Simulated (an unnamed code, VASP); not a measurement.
# One calculation of CuO, two programs

```xyz
2
Lattice="2.8363 0.0000 0.0000 -1.4182 2.4563 0.0000 0.0000 0.0000 2.7681" Properties=species:S:1:pos:R:3 pbc="T T T"
Cu    0.0000    0.0000    0.0000
O     1.4182    0.8188    1.3841
```

Alike in both runs: task single point; functional PBE; k mesh 8 × 8 × 7; occupations gaussian, width 0.05 eV; collinear spin; Hubbard terms Cu d U = 6.0 eV.

|  | VASP | unnamed code |
| --- | --- | --- |
| version | VASP 6.6.1 | unnamed code |
| potentials or method | VASP PAW PBE potentials, release 64 (Cu_sv_GW, O) | scalar-relativistic, plane waves, PAW |
| plane-wave cutoff (eV) | 820 | 420 |
| valence electrons in the cell | 25 | 25 |

VASP gave:

- gap on the k mesh at the Fermi level (eV): none
- pressure (GPa): -1.0
- traceless stress, the component that is largest in VASP (GPa): -6.98
- net moment per atom (μB): 0.50
- size of the moment on the site where the two differ most (μB): 0.46

Task: What did the unnamed code give for the same quantities?

Result: gap on the k mesh at the Fermi level (eV): none; pressure (GPa): 5.6; traceless stress, the component that is largest in VASP (GPa): -4.13; net moment per atom (μB): 0.50; size of the moment on the site where the two differ most (μB): 0.60.

Site moments also hang on the region over which each program counts them. The programs project onto different local orbitals, so the same U acts differently, and such runs can settle in different states. A gap of «none» marks a metal or a gap that the smearing closes. The unnamed code's warnings: filled band counts differ across k points, specified occupation not kept.

Run times:

|  | VASP | unnamed code |
| --- | --- | --- |
| wall time | not given | 18 s |
| run on | 1 core | 2 threads |
| processor | AMD EPYC 7R43 (Zen 3) | Arm Neoverse N1 |
| launch command | `mpirun -np 1 vasp_std > vasp.out` | `dft run input.yaml --threads 2 --pin off --max-ram 3072MiB --backend cpu --events-out ev --progress --plain --runs-dir out` |

Each run was timed once on a host shared with other jobs, which can slow it. A time includes anything else that the run computed. The unnamed code was a development build.
